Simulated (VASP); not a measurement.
# TiMo17S35 (a cell with a defect) (vacancy hop of S beside Ti) in VASP: a series of runs

TiMo17S35 (a cell with a defect) (vacancy hop of S beside Ti) is run at these levels: PBE; tasks: single point.

All numbers are computed with VASP 6.6.1; they aren't measurements. Logs are shortened: lines on timing, memory, paths and dates and some standing lists are left out, and cuts for length are marked.

### Step 1. The cell of the first run

The cell holds a defect, 53 atoms: a = 9.367 Å, b = 9.367 Å, c = 12.083 Å, α = 90.00°, β = 90.00°, γ = 120.00°.

### Step 2. Single point, PBE

INCAR reads:

```
SYSTEM = TiMo17S35
PREC = Accurate
ENCUT = 400
EDIFF = 1E-6
ISMEAR = -1
SIGMA = 0.01
LREAL = Auto
LASPH = .True.
NELM = 120
ALGO = Normal
ISIF = 2
LWAVE = .False.
LCHARG = .False.
GGA = PE
NBANDS = 262
GGA_COMPAT = .False.
```

KPOINTS reads:

```
Automatic mesh
0
Gamma
  1 1 1
  0 0 0
```

POSCAR reads:

```
TiMo17S35
1.0
    9.3669867973      0.0000000815      0.0000000000
   -4.6834934673      8.1120484815      0.0000000000
    0.0000000000      0.0000000000     12.0827026900
Mo S Ti
17 35 1
Direct
    0.2226572800      0.1112109375      0.2504650439
    0.1111538291      0.2274480175      0.7534130827
    0.2223483048      0.4442477024      0.2502970282
    0.1111250353      0.5503213267      0.7534131254
    0.2226614463      0.7776048220      0.2504687656
    0.1105809628      0.8885955656      0.7477923862
    0.5558962858      0.1110255214      0.2511895180
    0.4429452241      0.2233392304      0.7486091297
    0.5557306057      0.4441202472      0.2506467952
    0.5557248973      0.7777619128      0.2506522538
    0.4429711603      0.8862503592      0.7486098878
    0.8889075908      0.1110141757      0.2505765168
    0.7798325730      0.2232437389      0.7497060864
    0.8889223812      0.4440611870      0.2505693970
    0.7787889600      0.5542711698      0.7470193188
    0.8889696789      0.7775631651      0.2505939650
    0.7787988639      0.8911934583      0.7470218551
    0.2216916105      0.1179900703      0.6216635429
    0.1114333675      0.2223700565      0.3797316746
    0.2203835821      0.1102513652      0.8776133543
    0.1112100692      0.2221228351      0.1213155153
    0.1114338974      0.5552145638      0.3797383995
    0.2239333015      0.4452883305      0.8809174985
    0.1112318690      0.5552507191      0.1213131056
    0.2217104806      0.7703369088      0.6216606162
    0.1114708831      0.8888222428      0.3794546003
    0.2204108617      0.7767865182      0.8776246050
    0.1113013560      0.8887328806      0.1214038370
    0.5549629368      0.1108050241      0.6216308635
    0.4445854851      0.2223762197      0.3799517360
    0.5536711682      0.1101593825      0.8762138018
    0.4451437276      0.2221497467      0.1215365744
    0.5513798398      0.4451462527      0.6213042596
    0.4442117856      0.5551794480      0.3798202191
    0.5577523206      0.4463032991      0.8779470492
    0.4447016043      0.5554285228      0.1215961905
    0.5514010686      0.7728919059      0.6213017886
    0.4445813500      0.8883622452      0.3799584389
    0.5577612378      0.7780815355      0.8779459245
    0.4451537403      0.8891449268      0.1215392810
    0.8955819584      0.1201603950      0.6208528086
    0.7783294219      0.2222528631      0.3799787690
    0.8893909136      0.1105428491      0.8786898281
    0.7775260022      0.2218491612      0.1215448477
    0.8955645980      0.4421094361      0.6208548764
    0.7778873864      0.5551665183      0.3797400834
    0.8894136993      0.4455324427      0.8786747190
    0.7778396415      0.5551440462      0.1213765758
    0.8887306429      0.7776932031      0.6189893948
    0.7778788317      0.8888683963      0.3797409134
    0.8884718351      0.7775718947      0.8745791224
    0.7778254890      0.8888439665      0.1213804229
    0.4418289959      0.5542339184      0.7538381162
```

Potentials or basis: VASP PAW PBE potentials, release 64 (Mo_sv, S, Ti_sv).

Launch:

```sh
cat potpaw_PBE.64/Mo_sv/POTCAR potpaw_PBE.64/S/POTCAR potpaw_PBE.64/Ti_sv/POTCAR > POTCAR
mpirun -np 1 vasp_gam > vasp.out
```

OUTCAR:

```text
SYSTEM = TiMo17S35
   PREC = Accurate
   ENCUT = 400
   EDIFF = 1E-6
   ISMEAR = -1
   LREAL = Auto
   LASPH = .True.
   NELM = 120
   ISIF = 2
   GGA = PE

 ion  position               nearest neighbor table
   1  0.223  0.111  0.250-  26 2.38  32 2.38  21 2.39  30 2.39  28 2.39  19 2.39   9 3.12   3 3.12
                             7 3.12   5 3.12  12 3.13  16 3.13
   2  0.111  0.227  0.753-  23 2.34  43 2.35  41 2.37  20 2.37  18 2.39   4 3.02  53 3.08  13 3.08
                             8 3.13  17 3.13   6 3.17
   3  0.222  0.444  0.250-  36 2.38  24 2.38  21 2.38  19 2.38  22 2.38  34 2.39   1 3.12   5 3.12
                            14 3.12  12 3.12  10 3.12   9 3.12
   4  0.111  0.550  0.753-  23 2.34  47 2.35  45 2.37  27 2.37  25 2.39   2 3.02  53 3.08  13 3.08
                            11 3.13  15 3.13   6 3.17
   5  0.223  0.778  0.250-  26 2.38  40 2.38  38 2.39  24 2.39  28 2.39  22 2.39  10 3.12   3 3.12
                             7 3.12   1 3.12  14 3.13  16 3.13
   6  0.111  0.889  0.748-  51 2.36  49 2.38  27 2.39  20 2.39  25 2.41  18 2.41  15 3.12  17 3.12
                             8 3.12  11 3.12   4 3.17   2 3.17
   7  0.556  0.111  0.251-  42 2.38  30 2.38  38 2.38  44 2.38  32 2.39  40 2.39  12 3.12  14 3.12
                             9 3.12  10 3.12   5 3.12   1 3.12
   8  0.443  0.223  0.749-  18 2.36  33 2.37  29 2.38  31 2.38  20 2.39  35 2.39  53 3.11  15 3.12
                             6 3.12   2 3.13  13 3.16  11 3.16
   9  0.556  0.444  0.251-  32 2.38  30 2.38  46 2.38  36 2.38  48 2.38  34 2.39   1 3.12   7 3.12
                            14 3.12  16 3.12   3 3.12  10 3.13
  10  0.556  0.778  0.251-  40 2.38  38 2.38  50 2.38  36 2.38  52 2.38  34 2.39   5 3.12   7 3.12
                            12 3.12  16 3.12   3 3.12   9 3.13
  11  0.443  0.886  0.749-  25 2.36  37 2.37  29 2.38  31 2.38  27 2.39  39 2.39  53 3.11  17 3.12
                             6 3.12   4 3.13  13 3.16   8 3.16
[... 45 lines left out ...]
  51  0.888  0.778  0.875-   6 2.36  17 2.38  15 2.38
  52  0.778  0.889  0.121-  12 2.38  10 2.38  16 2.39
  53  0.442  0.554  0.754-  23 2.34  39 2.36  35 2.36  33 2.39  37 2.39   2 3.08   4 3.08  11 3.11
                             8 3.11  15 3.16  17 3.16

  LATTYP: Found a hexagonal cell.
 ALAT       =     9.3669867973
 C/A-ratio  =     1.2899241721

  Lattice vectors:

 A1 = (   9.3669867973,   0.0000000815,   0.0000000000)
 A2 = (  -4.6834934673,   8.1120484815,   0.0000000000)
 A3 = (   0.0000000000,   0.0000000000,  12.0827026900)

Analysis of symmetry for initial positions (statically):
=====================================================================
 Subroutine PRICEL returns:
 Original cell was already a primitive cell.

 Routine SETGRP: Setting up the symmetry group for a
 hexagonal supercell.

 Subroutine GETGRP returns: Found  1 space group operations
 (whereof  1 operations were pure point group operations)
 out of a pool of 24 trial point group operations.

The static configuration has the point symmetry C_1 .

Analysis of symmetry for dynamics (positions and initial velocities):
=====================================================================
 Subroutine PRICEL returns:
 Original cell was already a primitive cell.

 Routine SETGRP: Setting up the symmetry group for a
 hexagonal supercell.

 Subroutine GETGRP returns: Found  1 space group operations
 (whereof  1 operations were pure point group operations)
 out of a pool of 24 trial point group operations.

The dynamic configuration has the point symmetry C_1 .

 Subroutine INISYM returns: Found  1 space group operations
 (whereof  1 operations are pure point group operations),
 and found     1 'primitive' translations

----------------------------------------------------------------------------------------

                                     Primitive cell

  volume of cell :     918.1096

  direct lattice vectors                    reciprocal lattice vectors
     9.366986797  0.000000081  0.000000000     0.106757917  0.061636713  0.000000000
    -4.683493467  8.112048482  0.000000000    -0.000000001  0.123273424  0.000000000
     0.000000000  0.000000000 12.082702690     0.000000000  0.000000000  0.082762940

  length of vectors
     9.366986797  9.366986795 12.082702690     0.123273424  0.123273424  0.082762940

  position of ions in fractional coordinates (direct lattice)
     0.222657280  0.111210937  0.250465044
     0.111153829  0.227448018  0.753413083
     0.222348305  0.444247702  0.250297028
     0.111125035  0.550321327  0.753413125
     0.222661446  0.777604822  0.250468766
     0.110580963  0.888595566  0.747792386
[... 45 lines left out ...]
     0.777825489  0.888843966  0.121380423
     0.441828996  0.554233918  0.753838116

  ion indices of the primitive-cell ions
   primitive index   ion index
                 1           1
                 2           2
                 3           3
                 4           4
                 5           5
                 6           6
[... 45 lines left out ...]
                52          52
                53          53

----------------------------------------------------------------------------------------

 KPOINTS: Automatic mesh

Automatic generation of k-mesh.
 Grid dimensions read from file:
 generate k-points for:    1    1    1

 Generating k-lattice:

  Cartesian coordinates                     Fractional coordinates (reciprocal lattice)
     0.106757917  0.061636713  0.000000000     1.000000000  0.000000000  0.000000000
    -0.000000001  0.123273424  0.000000000     0.000000000  1.000000000  0.000000000
     0.000000000  0.000000000  0.082762940     0.000000000  0.000000000  1.000000000

  Length of vectors
     0.123273424  0.123273424  0.082762940

  Shift w.r.t. Gamma in fractional coordinates (k-lattice)
     0.000000000  0.000000000  0.000000000

 Subroutine IBZKPT returns following result:
 ===========================================

 Found      1 irreducible k-points:

 Following reciprocal coordinates:
            Coordinates               Weight
  0.000000  0.000000  0.000000      1.000000
   k-points           NKPTS =      1   k-points in BZ     NKDIM =      1   number of bands    NBANDS=    262
   number of dos      NEDOS =    301   number of ions     NIONS =     53
   total plane-waves  NPLWV = 327680
   dimension x,y,z NGX =    64 NGY =   64 NGZ =   80
   dimension x,y,z NGXF=   128 NGYF=  128 NGZF=  160
   ions per type =              17  35   1
   NGX,Y,Z   is equivalent  to a cutoff of  11.36, 11.36, 11.01 a.u.
   NGXF,Y,Z  is equivalent  to a cutoff of  22.72, 22.72, 22.01 a.u.
 SYSTEM =  TiMo17S35
   PREC   = accura    normal or accurate (medium, high low for compatibility)
   ISTART =      0    job   : 0-new  1-cont  2-samecut
   ICHARG =      2    charge: 1-file 2-atom 10-const
   ISPIN  =      1    spin polarized calculation?
   LNONCOLLINEAR =      F non collinear calculations
   LSORBIT =      F    spin-orbit coupling
   LASPH  =      T    aspherical Exc in radial PAW
   ENCUT  =  400.0 eV  29.40 Ry    5.42 a.u.  15.28 15.28 19.70*2*pi/ulx,y,z
   NELM   =    120;   NELMIN=  2; NELMDL= -5     # of ELM steps
   EDIFF  = 0.1E-05   stopping-criterion for ELM
   LREAL  =      T    real-space projection
   EDIFFG = 0.1E-04   stopping-criterion for IOM
   NSW    =      0    number of steps for IOM
   IBRION =     -1    ionic relax: 0-MD 1-quasi-New 2-CG
   NFREE  =      0    steps in history (QN), initial steepest desc. (CG)
   ISIF   =      2    stress and relaxation
   ISYM   =      2    0-nonsym 1-usesym 2-fastsym
   POTIM  = 0.5000    time-step for ionic-motion
   TEBEG  =    0.0;   TEEND  =   0.0 temperature during run
   PSTRESS=    0.0 pullay stress
   NELECT =     460.0000    total number of electrons
   NUPDOWN=      -1.0000    fix difference up-down
   EMIN   =  10.00;   EMAX   =-10.00  energy-range for DOS
   EFERMI =   0.00;   METHOD = LEGACY
   ISMEAR =    -1;   SIGMA  =   0.01  broadening in eV -4-tet -1-fermi 0-gaus
   EFERMI_NEDOS =   21; number of points for ismear=-14 and -15
   IALGO  =     38    algorithm
   IMIX   =      4    mixing-type and parameters
     AMIX     =   0.40;   BMIX     =  1.00
     AMIX_MAG =   1.60;   BMIX_MAG =  1.00
  volume/ion in A,a.u.               =      17.32       116.90
  Fermi-wavevector in a.u.,A,eV,Ry     =   1.300257  2.457130 23.002945  1.690669
  Thomas-Fermi vector in A             =   2.431468
   LORBIT       =      0    0 simple, 1 ext, 2 COOP (PROOUT), +10 PAW based schemes
   GGA     = PE    functional components
   LHFCALC =     F    Hartree Fock is set to
   AEXX    =    0.0000 exact exchange contribution
   IVDW    =     0    specifies the selected vdW correction
   LEPSILON=     F    determine dielectric tensor
   LRPA    =     F    only Hartree local field effects (RPA)
 non-spin polarized calculation
  energy-cutoff  :      400.00
  volume of cell :      918.11
 maximum number of plane-waves:      8324
 NGX is ok and might be reduce to    64
   NGX = 31   NGY = 31   NGZ = 39

 number of electron     459.9999989 magnetization

 Free energy of the ion-electron system (eV)
  ---------------------------------------------------
  ext. energy  EPLUGINS =         0.00000000
  ---------------------------------------------------
  free energy    TOTEN  =      -381.78586905 eV

  energy without entropy =     -381.78585054  energy(sigma->0) =     -381.78585980

 E-fermi :   7.9105     XC(G=0): -10.9689

 val. band max:        7.8096547335   @ k =   0.0000   0.0000   0.0000
 cond. band min:       8.0113888214   @ k =   0.0000   0.0000   0.0000
 fundamental gap:      0.2017340879
 Fermi energy:         7.9105364225

 k-point     1 :       0.0000    0.0000    0.0000
  band No.  band energies     occupation
      1     -53.7401      2.00000
      2     -53.7080      2.00000
      3     -53.7077      2.00000
      4     -53.7066      2.00000
      5     -53.6998      2.00000
      6     -53.6994      2.00000
[... 234 lines left out ...]
    241       9.3542      0.00000
    242       9.3647      0.00000
 [bands above 242 left out]

------------------------ aborting loop because EDIFF is reached ----------------------------------------

  FORCE on cell =-STRESS in cart. coord.  units (eV):
  Direction    XX          YY          ZZ          XY          YZ          ZX
  --------------------------------------------------------------------------------------
  -------------------------------------------------------------------------------------
  Total       45.1924957     44.8967831     24.3712950      0.2439688      0.0265990      0.0398915
  in kB       78.8646482     78.3486053     42.5299285      0.4257457      0.0464174      0.0696140
  external PRESSURE =      66.5810607 kB  Pullay stress =       0.0000000 kB

 VOLUME and BASIS-vectors are now :
 -----------------------------------------------------------------------------
  energy-cutoff  :      400.00
  volume of cell :      918.11
      direct lattice vectors                 reciprocal lattice vectors
     9.366986797  0.000000081  0.000000000     0.106757917  0.061636713  0.000000000
    -4.683493467  8.112048482  0.000000000    -0.000000001  0.123273424  0.000000000
     0.000000000  0.000000000 12.082702690     0.000000000  0.000000000  0.082762940

 POSITION                                       TOTAL-FORCE (eV/Angst)
 -----------------------------------------------------------------------------------
      1.56477      0.90215      3.02629        -0.001795      0.000417     -0.003811
     -0.02407      1.84507      9.10327        -0.010714     -0.005645      0.011376
      0.00210      3.60376      3.02426         0.000456      0.000757     -0.000126
     -1.53652      4.46423      9.10327        -0.005815      0.000997      0.010142
     -1.55624      6.30797      3.02634        -0.001035     -0.000791     -0.003494
     -3.12592      7.20833      9.03535         0.006250      0.005477      0.010015
[... 45 lines left out ...]
      3.12299      7.21035      1.46660         0.000031      0.000331      0.015472
      1.54286      4.49597      9.10840        -0.012532     -0.008731     -0.018914
 -----------------------------------------------------------------------------------
    total drift:                                0.000263     -0.002758     -0.000309

  FREE ENERGIE OF THE ION-ELECTRON SYSTEM (eV)
  ---------------------------------------------------
  free  energy   TOTEN  =      -381.7858690467 eV

  energy  without entropy=     -381.7858505448  energy(sigma->0) =     -381.78585980
```

Wall time 7.1 min (1 thread of Intel Xeon Platinum 8375C at 2.90GHz (Ice Lake), shared host); peak memory 0.71 GiB.

What came out:

- Free energy: -381.7859 eV
- Pressure: 6.7 GPa
- Largest force: 0.024 eV/Å
- Band gap on the k mesh: 0.20 eV

Forces in eV/Å, atoms in the order of the input:
```
Mo  -0.002  0.000 -0.004
Mo  -0.011 -0.006  0.011
Mo   0.000  0.001  0.000
Mo  -0.006  0.001  0.010
Mo  -0.001 -0.001 -0.003
Mo   0.006  0.005  0.010
Mo   0.000 -0.001 -0.001
Mo   0.002 -0.005 -0.005
Mo   0.000  0.000 -0.003
Mo   0.001  0.000 -0.003
Mo  -0.006  0.006 -0.006
Mo   0.001  0.001 -0.004
Mo  -0.003  0.000  0.001
Mo   0.001  0.001 -0.002
Mo  -0.012  0.003 -0.004
Mo   0.000  0.001 -0.006
Mo  -0.003 -0.013 -0.005
S    0.003  0.003  0.011
S   -0.001  0.001 -0.010
S   -0.001 -0.006 -0.010
S   -0.001  0.001  0.013
S    0.001 -0.001 -0.010
S   -0.013 -0.009  0.002
S    0.000 -0.001  0.013
S    0.004 -0.001  0.013
S   -0.001 -0.001 -0.012
S   -0.005  0.000 -0.013
S    0.000  0.000  0.014
S    0.002  0.000  0.012
S   -0.001 -0.001 -0.011
S    0.002  0.000 -0.012
S    0.000  0.000  0.014
S    0.011 -0.006  0.007
S   -0.002 -0.001 -0.008
S    0.017 -0.006 -0.002
S    0.001  0.001  0.015
S    0.001  0.011  0.007
S   -0.001  0.000 -0.010
S    0.003  0.019 -0.002
S   -0.001  0.001  0.014
S    0.002  0.001  0.009
S   -0.001 -0.001 -0.012
S    0.006  0.004 -0.017
S    0.001  0.000  0.013
S    0.003 -0.002  0.009
S   -0.001  0.002 -0.013
S    0.003  0.000 -0.014
S   -0.001  0.000  0.015
S    0.003  0.002  0.014
S    0.001  0.000 -0.013
S    0.007  0.003 -0.009
S    0.000  0.000  0.015
Ti  -0.013 -0.009 -0.019
```

Stress tensor (GPa, compression positive):
```
7.89 0.04 0.01
0.04 7.83 0.00
0.01 0.00 4.25
```

Caveat: the k points lie up to 0.77 Å⁻¹ apart.

[end of part 1 of 2]
